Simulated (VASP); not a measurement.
Crystal: Ge.

```
CELL_PARAMETERS angstrom
0.00000 2.83743 2.83743
2.83743 0.00000 2.83743
2.83743 2.83743 0.00000
ATOMIC_POSITIONS crystal
Ge 0.00000 0.00000 0.00000
Ge 0.25000 0.25000 0.25000
```

| Quantity | Value |
| --- | --- |
| Program | VASP 6.6.1 |
| Task | relaxation of cell and atoms |
| Functional | LDA |
| Potentials or basis | VASP PAW LDA potentials, release 64 (Ge_d) |
| Cutoff | 500 eV |
| k mesh | 12 × 12 × 12 |
| Occupations | gaussian, width 0.1 eV |
| Spin | no spin polarisation |

At the start: pressure -1.8 GPa; volume 22.84 Å³/atom.

How do energy, volume and symmetry change on relaxing?

Over 6 steps the energy falls by 3.6 meV/atom and the volume is 22.25 Å³/atom (-2.6 %); space group Fd-3m (No. 227, to 0.1 Å) before and after.

The path:
```csv
step,energy change (eV),largest force (eV/Å),pressure (GPa),volume (Å³)
1,0.0000,0.0000,-1.84,45.69
2,-0.0058,0.0000,0.87,43.97
3,-0.0071,0.0000,0.05,44.48
4,-0.0071,0.0000,-0.11,44.51
5,-0.0071,0.0000,-0.08,44.50
6,-0.0071,0.0000,0.00,44.49
```

Final structure:
```
Ge
1.0
     0.00000    2.81243    2.81243
     2.81243    0.00000    2.81243
     2.81243    2.81243    0.00000
Ge
2
Cartesian
  0.0000 0.0000 0.0000
  1.4062 1.4062 1.4062
```

The LDA cell relaxation behind this (2 atoms in its input) needed 2.8 min of wall time on one MPI rank of Intel Xeon 8481C. Launch command: `mpirun -np 1 vasp_std > vasp.out`. The host was shared with other jobs, which can slow a run.
